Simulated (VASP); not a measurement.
Here is a VASP 6.6.1 calculation.

INCAR

```
PREC = Accurate
ENCUT = 500
EDIFF = 1E-8
ISMEAR = -1
SIGMA = 0.15
LREAL = False
LASPH = True
NELM = 120
ALGO = Normal
ISIF = 3
LWAVE = False
LCHARG = False
GGA = PS
IBRION = 6
NFREE = 2
POTIM = 0.015
NSW = 1
GGA_COMPAT = False
```

Contents of KPOINTS:

```
regular mesh
0
Gamma
  18 18 14
```

File POSCAR:

```
MoP
1.0
    3.2094579027      0.0000000000      0.0000000000
   -1.6047289513      2.7794720761      0.0000000000
    0.0000000000      0.0000000000      3.1715487536
Mo P
1 1
Direct
    0.0000000000      0.0000000000      0.0000000000
    0.3333333333      0.6666666667      0.5000000000
```

Potentials or basis: VASP PAW PBE potentials, release 64 (Mo_sv, P).

Command:

```bash
$ cat potpaw_PBE.64/Mo_sv/POTCAR potpaw_PBE.64/P/POTCAR > POTCAR
$ mpirun -np 1 vasp_std > vasp.out
```

Problem. Estimate the Voigt bulk modulus.

Solution. 242 GPa.

Problem. Estimate the highest phonon frequency at Γ.

Solution. 411 cm⁻¹.

Clamped-ion elastic tensor (GPa):
```
384 109 169   0   0   0
109 384 169   0   0   0
169 169 511   0   0   0
  0   0   0 184   0   0
  0   0   0   0 184   0
  0   0   0   0   0 138
```

Caveat: the PAW data sets were made with another functional, which shifts forces and pressure a little.

Timing: the PBEsol elastic-constant run behind this (2 atoms in its input) took 19 min of wall time on one MPI rank of Intel Xeon 6975P-C (Granite Rapids). The host was shared with other jobs, which can slow a run.
